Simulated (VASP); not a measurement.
Input of a VASP 6.6.1 run:

File INCAR:

```
ALGO     = Normal         # electronic algorithm
EDIFF    = 1E-6           # SCF threshold, eV
ENCUT    = 600            # plane-wave cutoff, eV
GGA      = PS             # functional
GGA_COMPAT= F            
ISIF     = 2              # what is computed and relaxed
ISMEAR   = 0              # smearing method
LASPH    = T              # aspherical terms in the spheres
LCHARG   = F              # write CHGCAR
LREAL    = F              # projectors in reciprocal space
LWAVE    = F              # write WAVECAR
NBANDS   = 56             # bands
NELM     = 120            # most SCF steps
PREC     = Accurate       # precision mode
SIGMA    = 0.1            # smearing width, eV
```

Contents of KPOINTS:

```
k-points
0
Gamma
  10 10 8
```

File POSCAR:

```
TiO
1.0
    4.5088425265     -2.0253698504      0.0034498398
    4.5088425265      2.0253698504      0.0034498398
   -1.6985202838      0.0000000000      5.3692512587
Ti O
5 5
Direct
    0.0000000000      0.0000000000      0.5000000000
    0.3362098300      0.3362098300      0.1710382896
    0.6637901700      0.6637901700      0.8289617104
    0.3449273714      0.3449273714      0.6726292677
    0.6550726286      0.6550726286      0.3273707323
    0.1654196537      0.1654196537      0.3334755468
    0.8345803463      0.8345803463      0.6665244532
    0.1671219825      0.1671219825      0.8352006152
    0.8328780175      0.8328780175      0.1647993848
    0.5000000000      0.5000000000      0.0000000000
```

Potentials or basis: VASP PAW PBE potentials, release 64 (Ti_sv, O).

Command:

```bash
$ cat potpaw_PBE.64/Ti_sv/POTCAR potpaw_PBE.64/O/POTCAR > POTCAR
$ mpirun -np 1 vasp_std > vasp.out
```

Problem. Predict the band gap on the k mesh.

Solution. Zero (bands 45 and 46 overlap by 1.28 eV).

Problem. Estimate the largest force.

Solution. 0.033 eV/Å.

Problem. Estimate the pressure.

Solution. 15.3 GPa.

Stress tensor (GPa, compression positive):
```
15.34  0.00 -0.02
 0.00 15.25  0.00
-0.02  0.00 15.25
```

Caveat: the cell stands under pressure; the PAW data sets were made with another functional, which shifts forces and pressure a little; semilocal functionals often make such compounds metallic where correlation or magnetic order opens a gap, which also shifts bond lengths.

Time and hardware: the PBEsol single point behind this (10 atoms in its input) needed 63 min of wall time on one MPI rank of Intel Xeon 8259CL. The host was shared, so the time is rough.
